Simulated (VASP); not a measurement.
Write the native input for VASP 6.6.1 that does the following.

| Item | Value |
| --- | --- |
| Task | single point |
| Functional | LDA |
| Potentials or basis | VASP PAW LDA potentials, release 64 (Ni, Ta_pv) |
| Cutoff | 600 eV |
| k mesh | 6 × 6 × 6 |
| Occupations | fermi-dirac, width 0.005 eV |
| Spin | no spin polarisation |
| Dipole correction | no |
| Further INCAR settings | ALGO = Normal; EDIFF = 1e-06; NBANDS = 28 |

The structure of TaNi3 lies in POSCAR:

```
TaNi3
1.0
    0.0000000000      3.6244940000      0.0000000000
    3.6244940000      0.0000000000      0.0000000000
    1.8122470000      1.8122470000     -3.6965320000
Ni Ta
3 1
Direct
    0.5000000000      0.5000000000      0.0000000000
    0.7500000000      0.2500000000      0.5000000000
    0.2500000000      0.7500000000      0.5000000000
    0.0000000000      0.0000000000      0.0000000000
```

One way to write it, as run:

INCAR

```
ALGO = Normal
EDIFF = 1E-6
ENCUT = 600
GGA = CA
GGA_COMPAT = False
ISIF = 2
ISMEAR = -1
LASPH = True
LCHARG = True
LELF = True
LREAL = False
LVHAR = True
LWAVE = False
NBANDS = 28
NELM = 120
PREC = Accurate
SIGMA = 0.005
```

KPOINTS

```
k-points
0
Gamma
  6 6 6
```

Potentials or basis: VASP PAW LDA potentials, release 64 (Ni, Ta_pv).

Launch:

```bash
$ cat potpaw_LDA.64/Ni/POTCAR potpaw_LDA.64/Ta_pv/POTCAR > POTCAR
$ mpirun -np 1 vasp_std > vasp.out
```

It gave:

```yaml
Pressure: -11.1 GPa
Band_gap_on_the_k_mesh: zero (an odd number of electrons rules out a gap without spin polarisation)
```

Caveat: the cell stands under tension; spin-orbit coupling is left out, which moves the levels of the heavy elements.

Wall time 61 s on 1 thread of Intel(R) Xeon(R) Processor (Emerald Rapids), with other jobs on the host, peak memory 0.19 GiB.
